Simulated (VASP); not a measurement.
# MoS2 in VASP: single point with PBEsol+D3(BJ)

Aim: the single point of MoS2 with PBEsol+D3(BJ).

Everything below comes from runs of VASP 6.6.1. Logs are shortened: lines on timing, memory, paths and dates and some standing lists are left out, and cuts for length are marked.

### Step 1. The cell of the first run

The cell holds a slab with vacuum, 3 atoms: a = 3.146 Å, b = 3.146 Å, c = 24.520 Å, α = 90.00°, β = 90.00°, γ = 120.00°.

### Step 2. Single point, PBEsol+D3(BJ)

Contents of INCAR:

```
PREC = Accurate
ENCUT = 400
EDIFF = 1E-6
ISMEAR = 0
SIGMA = 0.04
LREAL = False
LASPH = True
NELM = 120
ALGO = Normal
ISIF = 2
LWAVE = False
LCHARG = True
LDIPOL = True
IDIPOL = 3
DIPOL = 0.5 0.5 0.380
GGA = PS
IVDW = 12
LELF = True
LVHAR = True
LVACPOTAV = True
NBANDS = 20
GGA_COMPAT = False
NELMDL = -8
```

Contents of KPOINTS:

```
regular mesh
0
Gamma
  12 12 1
```

Contents of POSCAR:

```
MoS2
1.0
    3.1462484848      0.0000000000      0.0000000000
   -1.5731242424      2.7247311145      0.0000000000
    0.0000000000      0.0000000000     24.5200000000
S Mo
2 1
Direct
    0.6666666667      0.3333333333      0.3169087315
    0.6666666667      0.3333333333      0.4434756765
    0.3333333333      0.6666666667      0.3802031198
```

Potentials or basis: VASP PAW PBE potentials, release 64 (S, Mo_sv).

Started as:

```console
> cat potpaw_PBE.64/S/POTCAR potpaw_PBE.64/Mo_sv/POTCAR > POTCAR
> mpirun -np 1 vasp_std > vasp.out
```

OUTCAR:

```text
PREC = Accurate
   ENCUT = 400
   EDIFF = 1E-6
   ISMEAR = 0
   LREAL = False
   LASPH = True
   NELM = 120
   ISIF = 2
   GGA = PS
   IVDW = 12
   NELMDL = -8
 IVDW          = 12

 ion  position               nearest neighbor table
   1  0.667  0.333  0.317-   3 2.39   3 2.39   3 2.39
   2  0.667  0.333  0.443-   3 2.39   3 2.39   3 2.39
   3  0.333  0.667  0.380-   2 2.39   2 2.39   2 2.39   1 2.39   1 2.39   1 2.39

  LATTYP: Found a hexagonal cell.
 ALAT       =     3.1462484848
 C/A-ratio  =     7.7934086003

  Lattice vectors:

 A1 = (   3.1462484848,   0.0000000000,   0.0000000000)
 A2 = (  -1.5731242424,   2.7247311145,   0.0000000000)
 A3 = (   0.0000000000,   0.0000000000,  24.5200000000)

Analysis of symmetry for initial positions (statically):
=====================================================================
 Subroutine PRICEL returns:
 Original cell was already a primitive cell.

 Routine SETGRP: Setting up the symmetry group for a
 hexagonal supercell.

 Subroutine GETGRP returns: Found  6 space group operations
 (whereof  6 operations were pure point group operations)
 out of a pool of 24 trial point group operations.

The static configuration has the point symmetry C_3v.

Analysis of symmetry for dynamics (positions and initial velocities):
=====================================================================
 Subroutine PRICEL returns:
 Original cell was already a primitive cell.

 Routine SETGRP: Setting up the symmetry group for a
 hexagonal supercell.

 Subroutine GETGRP returns: Found  6 space group operations
 (whereof  6 operations were pure point group operations)
 out of a pool of 24 trial point group operations.

The dynamic configuration has the point symmetry C_3v.

 Subroutine INISYM returns: Found  6 space group operations
 (whereof  6 operations are pure point group operations),
 and found     1 'primitive' translations

----------------------------------------------------------------------------------------

                                     Primitive cell

  volume of cell :     210.2021

  direct lattice vectors                    reciprocal lattice vectors
     3.146248485  0.000000000  0.000000000     0.317838850  0.183504346  0.000000000
    -1.573124242  2.724731114  0.000000000     0.000000000  0.367008691  0.000000000
     0.000000000  0.000000000 24.520000000     0.000000000  0.000000000  0.040783034

  length of vectors
     3.146248485  3.146248485 24.520000000     0.367008691  0.367008691  0.040783034

  position of ions in fractional coordinates (direct lattice)
     0.666666667  0.333333333  0.316908731
     0.666666667  0.333333333  0.443475677
     0.333333333  0.666666667  0.380203120

  ion indices of the primitive-cell ions
   primitive index   ion index
                 1           1
                 2           2
                 3           3

----------------------------------------------------------------------------------------

 KPOINTS: regular mesh

Automatic generation of k-mesh.
 Grid dimensions read from file:
 generate k-points for:   12   12    1

 Generating k-lattice:

  Cartesian coordinates                     Fractional coordinates (reciprocal lattice)
     0.026486571  0.015292029  0.000000000     0.083333333  0.000000000  0.000000000
     0.000000000  0.030584058  0.000000000     0.000000000  0.083333333  0.000000000
     0.000000000  0.000000000  0.040783034     0.000000000  0.000000000  1.000000000

  Length of vectors
     0.030584058  0.030584058  0.040783034

  Shift w.r.t. Gamma in fractional coordinates (k-lattice)
     0.000000000  0.000000000  0.000000000

 Subroutine IBZKPT returns following result:
 ===========================================

 Found     19 irreducible k-points:

 Following reciprocal coordinates:
            Coordinates               Weight
  0.000000  0.000000  0.000000      1.000000
  0.083333  0.000000  0.000000      6.000000
  0.166667  0.000000  0.000000      6.000000
  0.250000  0.000000  0.000000      6.000000
  0.333333  0.000000  0.000000      6.000000
  0.416667  0.000000  0.000000      6.000000
[... 11 lines left out ...]
  0.333333  0.250000  0.000000     12.000000
  0.333333  0.333333  0.000000      2.000000
   k-points           NKPTS =     19   k-points in BZ     NKDIM =     19   number of bands    NBANDS=     20
   number of dos      NEDOS =    301   number of ions     NIONS =      3
   total plane-waves  NPLWV =  92160
   dimension x,y,z NGX =    24 NGY =   24 NGZ =  160
   dimension x,y,z NGXF=    48 NGYF=   48 NGZF=  320
   ions per type =               2   1
   NGX,Y,Z   is equivalent  to a cutoff of  12.68, 12.68, 10.85 a.u.
   NGXF,Y,Z  is equivalent  to a cutoff of  25.36, 25.36, 21.70 a.u.
 SYSTEM =  unknown system
   PREC   = accura    normal or accurate (medium, high low for compatibility)
   ISTART =      0    job   : 0-new  1-cont  2-samecut
   ICHARG =      2    charge: 1-file 2-atom 10-const
   ISPIN  =      1    spin polarized calculation?
   LNONCOLLINEAR =      F non collinear calculations
   LSORBIT =      F    spin-orbit coupling
   LASPH  =      T    aspherical Exc in radial PAW
   ENCUT  =  400.0 eV  29.40 Ry    5.42 a.u.   5.13  5.13 39.99*2*pi/ulx,y,z
   NELM   =    120;   NELMIN=  2; NELMDL= -8     # of ELM steps
   EDIFF  = 0.1E-05   stopping-criterion for ELM
   LREAL  =      F    real-space projection
   EDIFFG = 0.1E-04   stopping-criterion for IOM
   NSW    =      0    number of steps for IOM
   IBRION =     -1    ionic relax: 0-MD 1-quasi-New 2-CG
   NFREE  =      0    steps in history (QN), initial steepest desc. (CG)
   ISIF   =      2    stress and relaxation
   ISYM   =      2    0-nonsym 1-usesym 2-fastsym
   POTIM  = 0.5000    time-step for ionic-motion
   TEBEG  =    0.0;   TEEND  =   0.0 temperature during run
   PSTRESS=    0.0 pullay stress
   NELECT =      26.0000    total number of electrons
   NUPDOWN=      -1.0000    fix difference up-down
   EMIN   =  10.00;   EMAX   =-10.00  energy-range for DOS
   EFERMI =   0.00;   METHOD = LEGACY
   ISMEAR =     0;   SIGMA  =   0.04  broadening in eV -4-tet -1-fermi 0-gaus
   EFERMI_NEDOS =   21; number of points for ismear=-14 and -15
   IALGO  =     38    algorithm
   IMIX   =      4    mixing-type and parameters
     AMIX     =   0.40;   BMIX     =  1.00
     AMIX_MAG =   1.60;   BMIX_MAG =  1.00
  volume/ion in A,a.u.               =      70.07       472.84
  Fermi-wavevector in a.u.,A,eV,Ry     =   0.815681  1.541413  9.052434  0.665335
  Thomas-Fermi vector in A             =   1.925813
   LORBIT       =      0    0 simple, 1 ext, 2 COOP (PROOUT), +10 PAW based schemes
   GGA     = PS    functional components
   LHFCALC =     F    Hartree Fock is set to
   AEXX    =    0.0000 exact exchange contribution
   IVDW    =    12    specifies the selected vdW correction
   LEPSILON=     F    determine dielectric tensor
   LRPA    =     F    only Hartree local field effects (RPA)
 non-spin polarized calculation
 Gauss-broadening in eV      SIGMA  =   0.04
  energy-cutoff  :      400.00
  volume of cell :      210.20
 maximum number of plane-waves:      3847
 NGX is ok and might be reduce to    24
   NGX = 11   NGY = 11   NGZ = 79

 dipolmoment           0.000000      0.000000     -0.000107 electrons x Angstroem

 number of electron      25.9999999 magnetization

 dipolmoment           0.000000      0.000000      0.000022 electrons x Angstroem

 Free energy of the ion-electron system (eV)
  ---------------------------------------------------
  ext. energy  EPLUGINS =         0.00000000
  ---------------------------------------------------
  free energy    TOTEN  =       -23.42226132 eV

  energy without entropy =      -23.42226132  energy(sigma->0) =      -23.42226132

 E-fermi :  -2.3922     XC(G=0):  -3.1654

 val. band max:       -2.7252847044   @ k =   0.3333   0.3333   0.0000
 cond. band min:      -0.9442094878   @ k =   0.3333   0.3333   0.0000
 fundamental gap:      1.7810752167
 Fermi energy:        -2.3921950573

 k-point     1 :       0.0000    0.0000    0.0000
  band No.  band energies     occupation
      1     -63.4134      2.00000
      2     -37.6264      2.00000
      3     -37.3704      2.00000
      4     -37.3704      2.00000
      5     -16.9378      2.00000
      6     -15.5569      2.00000
[... 12 lines left out ...]
     19       2.9520      0.00000
     20       3.3891      0.00000

 k-point     2 :       0.0833    0.0000    0.0000
  band No.  band energies     occupation
      1     -63.4104      2.00000
      2     -37.6206      2.00000
      3     -37.3998      2.00000
      4     -37.3771      2.00000
      5     -16.8286      2.00000
      6     -15.5130      2.00000
[... 12 lines left out ...]
     19       3.0910      0.00000
     20       3.5647      0.00000

 k-point     3 :       0.1667    0.0000    0.0000
  band No.  band energies     occupation
      1     -63.4023      2.00000
      2     -37.6047      2.00000
      3     -37.4797      2.00000
      4     -37.3951      2.00000
      5     -16.5176      2.00000
      6     -15.3885      2.00000
[... 12 lines left out ...]
     19       3.4971      0.00000
     20       3.9916      0.00000

 k-point     4 :       0.2500    0.0000    0.0000
  band No.  band energies     occupation
      1     -63.3912      2.00000
      2     -37.5874      2.00000
      3     -37.5829      2.00000
      4     -37.4199      2.00000
      5     -16.0565      2.00000
      6     -15.2054      2.00000
[... 12 lines left out ...]
     19       4.1317      0.00000
     20       4.6585      0.00000

 k-point     5 :       0.3333    0.0000    0.0000
  band No.  band energies     occupation
      1     -63.3800      2.00000
      2     -37.6933      2.00000
      3     -37.5610      2.00000
      4     -37.4444      2.00000
      5     -15.5366      2.00000
      6     -15.0036      2.00000
[... 12 lines left out ...]
     19       4.8179      0.00000
     20       5.2720      0.00000

 k-point     6 :       0.4167    0.0000    0.0000
  band No.  band energies     occupation
      1     -63.3718      2.00000
      2     -37.7697      2.00000
      3     -37.5449      2.00000
      4     -37.4623      2.00000
      5     -15.1009      2.00000
      6     -14.8409      2.00000
[... 12 lines left out ...]
     19       5.0799      0.00000
     20       5.3446      0.00000

 k-point     7 :       0.5000    0.0000    0.0000
  band No.  band energies     occupation
      1     -63.3688      2.00000
      2     -37.7974      2.00000
      3     -37.5390      2.00000
      4     -37.4687      2.00000
      5     -14.9250      2.00000
      6     -14.7776      2.00000
[... 12 lines left out ...]
     19       5.1883      0.00000
     20       5.6472      0.00000
[... 162 lines left out ...]
 k-point    15 :       0.3333    0.1667    0.0000
  band No.  band energies     occupation
      1     -63.3688      2.00000
      2     -37.7443      2.00000
      3     -37.5390      2.00000
      4     -37.5245      2.00000
      5     -14.9480      2.00000
      6     -14.7575      2.00000
[... 12 lines left out ...]
     19       6.0105      0.00000
     20       6.0242      0.00000

 k-point    16 :       0.4167    0.1667    0.0000
  band No.  band energies     occupation
      1     -63.3662      2.00000
      2     -37.7627      2.00000
      3     -37.5361      2.00000
      4     -37.5339      2.00000
      5     -14.7940      2.00000
      6     -14.6963      2.00000
[... 12 lines left out ...]
     19       6.5330      0.00000
     20       6.5491      0.00000

 k-point    17 :       0.2500    0.2500    0.0000
  band No.  band energies     occupation
      1     -63.3688      2.00000
      2     -37.7191      2.00000
      3     -37.5505      2.00000
      4     -37.5390      2.00000
      5     -14.9554      2.00000
      6     -14.7507      2.00000
[... 12 lines left out ...]
     19       5.7447      0.00000
     20       6.0433      0.00000

 k-point    18 :       0.3333    0.2500    0.0000
  band No.  band energies     occupation
      1     -63.3647      2.00000
      2     -37.7244      2.00000
      3     -37.5931      2.00000
      4     -37.5310      2.00000
      5     -14.7183      2.00000
      6     -14.6463      2.00000
[... 12 lines left out ...]
     19       5.5801      0.00000
     20       6.6648      0.00000

 k-point    19 :       0.3333    0.3333    0.0000
  band No.  band energies     occupation
      1     -63.3632      2.00000
      2     -37.6927      2.00000
      3     -37.6426      2.00000
      4     -37.5281      2.00000
      5     -14.6327      2.00000
      6     -14.6019      2.00000
[... 12 lines left out ...]
     19       4.9386      0.00000
     20       6.9585      0.00000

------------------------ aborting loop because EDIFF is reached ----------------------------------------

 Edisp (eV)   -0.73689

 E8    (eV) :    -0.4831

  FORCE on cell =-STRESS in cart. coord.  units (eV):
  Direction    XX          YY          ZZ          XY          YZ          ZX
  --------------------------------------------------------------------------------------
  -------------------------------------------------------------------------------------
  Total      -0.91521    -0.91521     0.02130     0.00000     0.00000     0.00000
  in kB      -6.97583    -6.97583     0.16231     0.00000     0.00000     0.00000
  external pressure =       -4.60 kB  Pullay stress =        0.00 kB

 VOLUME and BASIS-vectors are now :
 -----------------------------------------------------------------------------
  energy-cutoff  :      400.00
  volume of cell :      210.20
      direct lattice vectors                 reciprocal lattice vectors
     3.146248485  0.000000000  0.000000000     0.317838850  0.183504346  0.000000000
    -1.573124242  2.724731114  0.000000000     0.000000000  0.367008691  0.000000000
     0.000000000  0.000000000 24.520000000     0.000000000  0.000000000  0.040783034

 POSITION                                       TOTAL-FORCE (eV/Angst)
 -----------------------------------------------------------------------------------
      1.57312      0.90824      7.77060        -0.000000     -0.000000     -0.039745
      1.57312      0.90824     10.87402        -0.000000      0.000000      0.048273
     -0.00000      1.81649      9.32258         0.000000     -0.000000     -0.008528
 -----------------------------------------------------------------------------------
    total drift:                                0.000000     -0.000000      0.000051

  FREE ENERGIE OF THE ION-ELECTRON SYSTEM (eV)
  ---------------------------------------------------
  free  energy   TOTEN  =       -24.1591543087 eV

  energy  without entropy=      -24.1591543087  energy(sigma->0) =      -24.15915431

 vacuum level on the upper side and lower side of the slab         3.233         3.233
```

It took 2.6 min on 1 thread of Intel Xeon 8259CL, shared host; peak memory 0.29 GiB.

Results:

| Quantity | Value |
| --- | --- |
| Free energy | -24.1592 eV |
| Largest force | 0.048 eV/Å |
| Band gap on the k mesh | 1.78 eV |
| Dispersion energy per atom | -0.246 eV |

Forces in eV/Å, atoms in the order of the input:
```
S    0.000  0.000 -0.040
S    0.000  0.000  0.048
Mo   0.000  0.000 -0.009
```

Levels at points of the mesh, in eV from the valence-band top:
| k point | band 10 | band 11 | band 12 | band 13 | band 14 | band 15 | band 16 | band 17 |
| --- | --- | --- | --- | --- | --- | --- | --- | --- |
| (0.00, 0.00, 0.00) | -1.81 | -1.48 | -1.48 | -0.03 | 2.90 | 2.90 | 3.19 | 3.19 |
| (0.50, 0.00, 0.00) | -3.22 | -1.90 | -0.90 | -0.64 | 2.39 | 2.91 | 3.98 | 4.51 |

Caveat: the PAW data sets were made with another functional, which shifts forces and pressure a little.
